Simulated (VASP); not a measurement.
The system is MnHg.

```xyz
2
Lattice="3.2880 0.0000 0.0000 0.0000 3.2880 0.0000 0.0000 0.0000 3.3130" Properties=species:S:1:pos:R:3 pbc="T T T"
Hg    0.0000    0.0000    0.0000
Mn    1.6440    1.6440    1.6565
```

Base run:

* Program: VASP 6.6.1
* Functional: PBE
* Potentials or basis: VASP PAW PBE potentials, release 64 (Hg, Mn_pv)
* Cutoff: 500 eV
* k mesh: 7 × 7 × 7
* Occupations: fermi-dirac, width 0.1 eV
* Spin: collinear spin, ferromagnetic start
* Starting moments: [0.0, 4.5] μB

Its results: pressure 2.2 GPa; net moment 3.87 μB per cell; site moments Hg -0.06; Mn +3.79 μB.

Q: The run is repeated on the same cell with these changes: k mesh from 7 × 7 × 7 to 4 × 4 × 4. What comes out?

A: Pressure 1.0 GPa; net moment 3.72 μB per cell; site moments Hg -0.07; Mn +3.68 μB.

Caveats: some runs use coarse meshes.

Timing: of two timed runs behind this (PBE single point; inputs of 2 atoms), the shorter took 29 s of wall time and the longer 50 s, on one MPI rank of AMD EPYC 7R43 (Zen 3). Launch command: `mpirun -np 1 vasp_std > vasp.out`. The hosts were shared with other jobs.
